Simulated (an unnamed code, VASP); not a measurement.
# AlH3 in VASP and in the unnamed code

Contents of INCAR:

```
ALGO     = Normal         # electronic algorithm
EDIFF    = 1E-6           # SCF threshold, eV
EDIFFG   = -0.01          # ionic threshold
ENCUT    = 600            # plane-wave cutoff, eV
GGA      = PE             # functional
IBRION   = 2              # ionic algorithm
ISIF     = 3              # what is computed and relaxed
ISMEAR   = 0              # smearing method
LASPH    = T              # aspherical terms in the spheres
LCHARG   = F              # write CHGCAR
LREAL    = F              # projectors in reciprocal space
LWAVE    = F              # write WAVECAR
NELM     = 100            # most SCF steps
NSW      = 100            # ionic steps
PREC     = Accurate       # precision mode
SIGMA    = 0.02           # smearing width, eV
```

File KPOINTS:

```
k-points
0
Gamma
  10 10 10
```

POSCAR

```
AlH3
1.0
   -3.4276432261      3.4276432261      1.6905623672
    3.4276432261     -3.4276432261      1.6905623672
    3.4276432261      3.4276432261     -1.6905623672
Al H
2 6
Direct
    0.0000000000      0.0000000000      0.0000000000
    0.7500000000      0.2500000000      0.5000000000
    0.5000000000      0.5000000000      0.0000000000
    0.8750000000      0.6250000000      0.7500000000
    0.8750000000      0.1250000000      0.2500000000
    0.8750000000      0.1250000000      0.7500000000
    0.3750000000      0.1250000000      0.2500000000
    0.2500000000      0.7500000000      0.5000000000
```

Input for the unnamed code:

```yaml
crystal:
  lattice:
    - [-3.4276432261, 3.4276432261, 1.6905623672]
    - [3.4276432261, -3.4276432261, 1.6905623672]
    - [3.4276432261, 3.4276432261, -1.6905623672]
  atoms:
    - { symbol: Al, position: [0.0, 0.0, 0.0] }
    - { symbol: Al, position: [0.75, 0.25, 0.5] }
    - { symbol: H, position: [0.5, 0.5, 0.0] }
    - { symbol: H, position: [0.875, 0.625, 0.75] }
    - { symbol: H, position: [0.875, 0.125, 0.25] }
    - { symbol: H, position: [0.875, 0.125, 0.75] }
    - { symbol: H, position: [0.375, 0.125, 0.25] }
    - { symbol: H, position: [0.25, 0.75, 0.5] }
basis:
  ecutwfc: 420
kpoints:
  mp_grid: { grid: [10, 10, 10] }
hamiltonian:
  xc: pbe
scf:
  occupations: { method: gaussian, width: 0.02 }
output:
  forces: true
  stress: true
  eigenvalues: true
  write_density: true
  write_potential: true
  elf: true
  volumetric_format: npy
relax:
  adjacent_minimum: "off"
  f_tol: 0.01
  max_steps: 80
  cell: { stress_tol: 0.05 }
```

Alike in both runs: task relaxation of cell and atoms; functional PBE; k mesh 10 × 10 × 10; occupations gaussian, width 0.02 eV; no spin polarisation.

|  | VASP | unnamed code |
| --- | --- | --- |
| version | VASP 6.6.1 | unnamed code |
| potentials or method | VASP PAW PBE potentials, release 64 (Al, H), cutoff 600 eV | scalar-relativistic, plane waves, PAW |
| valence electrons in the cell | 12 | 12 |

VASP gave:

| Property | Result |
| --- | --- |
| gap on the k mesh at the Fermi level, each at its own relaxed structure (eV) | 1.28 |
| relaxed volume (Å³/atom) | 9.93 |
| relaxed cell length with the largest relative difference (Å) | 5.134 |

Q: Estimate the unnamed code's values.

A: gap on the k mesh at the Fermi level, each at its own relaxed structure (eV): 1.29; relaxed volume (Å³/atom): 9.93; relaxed cell length with the largest relative difference (Å): 5.134.

Noted on VASP's run: the relaxation stopped at its first step, so nothing moved.

Run times:

|  | VASP | unnamed code |
| --- | --- | --- |
| wall time | not given | 12 s |
| run on | 1 core | 1 thread |
| processor | Intel Xeon 6975P-C (Granite Rapids) | Arm Neoverse V2 |
| launch command | `mpirun -np 1 vasp_std > vasp.out` | `dft run input.yaml --threads 1 --pin off --max-ram 2048MiB --backend cpu --events-out ev --progress --plain --runs-dir out` |

Each time is that of a single run on a host shared with other jobs, which can slow it. The unnamed code's time covers its whole relaxation, of 2 steps. The unnamed code was a development build. These times show the scale of the cost.
